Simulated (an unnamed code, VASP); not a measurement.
## FeO: VASP beside the unnamed code

INCAR

```
PREC = Accurate ; ENCUT = 700
EDIFF = 1E-6 ; ISMEAR = -1
SIGMA = 0.05 ; LREAL = F
LASPH = T ; NELM = 200
ALGO = Normal ; ISIF = 2
LWAVE = F ; LCHARG = T
ISPIN = 2 ; MAGMOM = 1.5 0
LORBIT = 11 ; NUPDOWN = 1.5
LMAXMIX = 4 ; GGA = PE
LELF = T ; LVHAR = T
NBANDS = 22 ; GGA_COMPAT = F
```

File KPOINTS:

```
Automatic mesh
0
Gamma
  10 10 10
```

Contents of POSCAR:

```
FeO
1.0
   -1.6021034130      1.6021034130      2.0833922500
    1.6021034130     -1.6021034130      2.0833922500
    1.6021034130      1.6021034130     -2.0833922500
Fe O
1 1
Direct
    0.0000000000      0.0000000000      0.0000000000
    0.5000000000      0.5000000000      0.0000000000
```

Contents of input.yaml:

```yaml
crystal:
  lattice:
    - [-1.602103413, 1.602103413, 2.08339225]
    - [1.602103413, -1.602103413, 2.08339225]
    - [1.602103413, 1.602103413, -2.08339225]
  atoms:
    - { symbol: Fe, position: [0.0, 0.0, 0.0], spin: 1.5 }
    - { symbol: O, position: [0.5, 0.5, 0.0] }
hamiltonian:
  xc: pbe
  pseudopotentials: { kind: paw }
magnetization:
  spin_polarized: true
  initial_magnetization: 1.5
  spin_locking: { lock_magnetization: hard }
kpoints:
  mp_grid: { grid: [10, 10, 10] }
scf:
  occupations: { method: fermi_dirac, width: 0.05 }
  lower_state_search: "off"
output:
  forces: true
  stress: true
  eigenvalues: true
```

Alike in both runs: task single point; functional PBE; k mesh 10 × 10 × 10; occupations fermi-dirac, width 0.05 eV; collinear spin; fixed moment 1.5 μB.

```csv
,VASP,unnamed code
version,VASP 6.6.1,unnamed code
potentials or method,"VASP PAW PBE potentials, release 64 (Fe_sv, O)",unnamed-code PAW
plane-wave cutoff (eV),700,420
valence electrons in the cell,22,22
```

|  | VASP | unnamed code | unnamed code less VASP |
| --- | --- | --- | --- |
| pressure (GPa) | -27.2 | -24.1 | +3.10 |
| traceless stress, the component that is largest in VASP (GPa) | -7.53 | -0.68 | +6.855 |
| net moment per atom (μB) | 0.75 | 0.75 | 0.000 |
| size of the moment on the site where the two differ most (μB) | 1.43 | 1.41 | -0.026 |

Site moments also hang on the region over which each program counts them. The functional is the same, so the differences come from potentials, cutoffs and numerics.

How long it took:

- unnamed code: 18 s of wall time on 2 threads of an Arm Neoverse V1, started by `dft run input.yaml --threads 2 --pin off --max-ram 5632MiB --backend cpu --events-out ev --progress --plain --runs-dir out`.

Each time is that of a single run on a host shared with other jobs, which can slow it. A time includes anything else that the run computed. The unnamed code was a development build.
